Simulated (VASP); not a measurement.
Runs of VASP 6.6.1 on Li2IF. The structure is trigonal, space group R-3m (No. 166). The conventional cell has a = 3.772 Å, b = 3.772 Å, c = 17.176 Å, α = 90.00°, β = 90.00°, γ = 120.00°. Within 3.2 Å of F (site symmetry -3m) lie 6 Li at 2.42 Å. Within 4.0 Å of I (site symmetry -3m) lie 8 Li at 2.83 to 3.92 Å and 6 F at 3.60 Å and 6 I at 3.77 Å. Within 3.2 Å of Li (site symmetry 3m) lie 3 F at 2.42 Å and 3 I at 2.83 Å and 3 Li at 3.03 Å. 

```csv
level,k mesh,cutoff (eV),gap on the mesh (eV),pressure (GPa),largest force (eV/Å)
r2SCAN,4 × 4 × 4,830,2.62,-0.1,-
PBEsol,4 × 4 × 4,750,(b),(c),-
r2SCAN,2 × 2 × 2,830,2.53,3.4,0.04
PBE,4 × 4 × 4,750,2.02,(a),0.01
```

Alike in all rows: task single point; potentials or basis VASP PAW PBE potentials, release 64 (F, I, Li_sv); no spin polarisation; cell as given; smearing gaussian 0.01 eV.

Problem. Estimate the missing entries.

Solution. (a) 0.5; (b) 1.92; (c) -1.0.

Caveats: all runs use coarse meshes; spin-orbit coupling is left out, which moves the levels of the heavy elements; the PAW data sets were made with another functional, which shifts forces and pressure a little (at least some runs).

A k mesh can miss the band edges, and the runs leave out spin-orbit coupling on I.

Wall times with 4 atoms in the input: PBEsol single point, 68 s; PBE single point, 2.2 min; r2SCAN single point (2 runs), 2.7 to 6.2 min each. They ran on one MPI rank of Intel Xeon 8481C. Launch command: `mpirun -np 1 vasp_std > vasp.out`. The times give a sense of scale, and aren't a controlled comparison. The hosts were shared with other jobs.
